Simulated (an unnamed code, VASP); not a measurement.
# Two plane-wave programs on TiAl3

INCAR

```
PREC     = Accurate       # precision mode
ENCUT    = 520            # plane-wave cutoff, eV
EDIFF    = 1E-7           # SCF threshold, eV
ISMEAR   = 0              # smearing method
SIGMA    = 0.15           # smearing width, eV
LREAL    = F              # projectors in reciprocal space
LASPH    = T              # aspherical terms in the spheres
NELM     = 60             # most SCF steps
ALGO     = Fast           # electronic algorithm
ISIF     = 2              # what is computed and relaxed
LWAVE    = F              # write WAVECAR
LCHARG   = T              # write CHGCAR
GGA      = CA             # functional
LELF     = T              # ELF
LVHAR    = T            
NBANDS   = 18             # bands
```

The input KPOINTS:

```
Automatic mesh
0
Gamma
  16 16 16
```

POSCAR

```
TiAl3
1.0
   -1.8725878970      1.8725878970      4.3180004316
    1.8725878970     -1.8725878970      4.3180004316
    1.8725878970      1.8725878970     -4.3180004316
Ti Al
1 3
Direct
    0.0000000000      0.0000000000      0.0000000000
    0.5000000000      0.5000000000      0.0000000000
    0.7500000000      0.2500000000      0.5000000000
    0.2500000000      0.7500000000      0.5000000000
```

Input for the unnamed code:

```yaml
crystal:
  lattice:
    - [-1.872587897, 1.872587897, 4.3180004316]
    - [1.872587897, -1.872587897, 4.3180004316]
    - [1.872587897, 1.872587897, -4.3180004316]
  atoms:
    - { symbol: Ti, position: [0.0, 0.0, 0.0] }
    - { symbol: Al, position: [0.5, 0.5, 0.0] }
    - { symbol: Al, position: [0.75, 0.25, 0.5] }
    - { symbol: Al, position: [0.25, 0.75, 0.5] }
basis:
  ecutwfc: 520.0
kpoints:
  mp_grid: { grid: [16, 16, 16] }
hamiltonian:
  xc: lda
  pseudopotentials: { kind: paw, paw: { folder: soft_1 } }
scf:
  occupations: { method: gaussian, width: 0.15 }
output:
  forces: true
  stress: true
  eigenvalues: true
```

Alike in both runs: task single point; functional LDA; k mesh 16 × 16 × 16; occupations gaussian, width 0.15 eV; no spin polarisation.

|  | VASP | unnamed code |
| --- | --- | --- |
| version | VASP 6.6.1 | unnamed code |
| potentials or method | VASP PAW LDA potentials, release 64 (Ti_sv, Al) | scalar-relativistic, plane waves, PAW |
| plane-wave cutoff (eV) | 520 | 520 |
| valence electrons in the cell | 21 | 21 |

```tsv
	VASP	unnamed code	unnamed code less VASP
gap on the k mesh at the Fermi level (eV)	none	none	-
pressure (GPa)	0.4	0.2	-0.19
traceless stress, the component that is largest in VASP (GPa)	-3.63	-3.63	+0.009
```

The unnamed code warns that its potentials were made for another functional, while VASP's fit it. LDA's correlation is that of Perdew and Zunger in VASP and of Perdew and Wang (1992) in the unnamed code. A gap of «none» marks a metal or a gap that the smearing closes.

How long it took:

- unnamed code: 24 s of wall time on 2 threads of an Arm Neoverse N1, started by `dft run input.yaml --threads 2 --pin off --max-ram 4096MiB --backend cpu --events-out ev --progress --plain --runs-dir out`.

Each run was timed once on a host shared with other jobs, which can slow it. A time includes anything else that the run computed. The unnamed code was a development build. These times show the scale of the cost.
